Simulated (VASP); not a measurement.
SnO2, a slab with vacuum:

```
CELL_PARAMETERS angstrom
3.18893 0.00000 0.00000
-1.59447 2.89978 0.00000
0.00000 0.00000 28.53365
ATOMIC_POSITIONS crystal
Sn 0.00000 0.00000 0.31542
O 0.33432 0.66863 0.34895
O 0.66568 0.33137 0.28189
```

This cell differs from its parent crystal: uniaxial y strain +5.0%.

Base run:

| Property | Result |
| --- | --- |
| Program | VASP 6.6.1 |
| Functional | r2SCAN |
| Potentials or basis | VASP PAW PBE potentials, release 64 (Sn_d, O) |
| Cutoff | 520 eV |
| k mesh | 12 × 12 × 1 |
| Occupations | gaussian, width 0.01 eV |
| Spin | no spin polarisation |

Its results: band gap on the k mesh 2.93 eV (least direct gap 3.58 eV); largest force 0.081 eV/Å.

**Question.** The run is repeated on the same cell with these changes: functional from r2SCAN to HSE06; k mesh from 12 × 12 × 1 to 6 × 6 × 1. What comes out?

**Answer.** Band gap on the k mesh 3.94 eV (least direct gap 4.57 eV); largest force 0.141 eV/Å.

Several settings changed at once.

Caveats: the PAW data sets were made with another functional, which shifts forces and pressure a little; spin-orbit coupling is left out, which moves the levels of the heavy elements.

A k mesh can miss the band edges.

Wall-clock times with 3 atoms in the input: r2SCAN single point, 16 min; HSE06 single point, 44 min. They ran on one MPI rank of Intel Xeon Platinum 8259CL (Skylake/Cascade Lake). Launch command: `mpirun -np 1 vasp_std > vasp.out`. This isn't a like-for-like benchmark. The hosts were shared, so the times are rough.
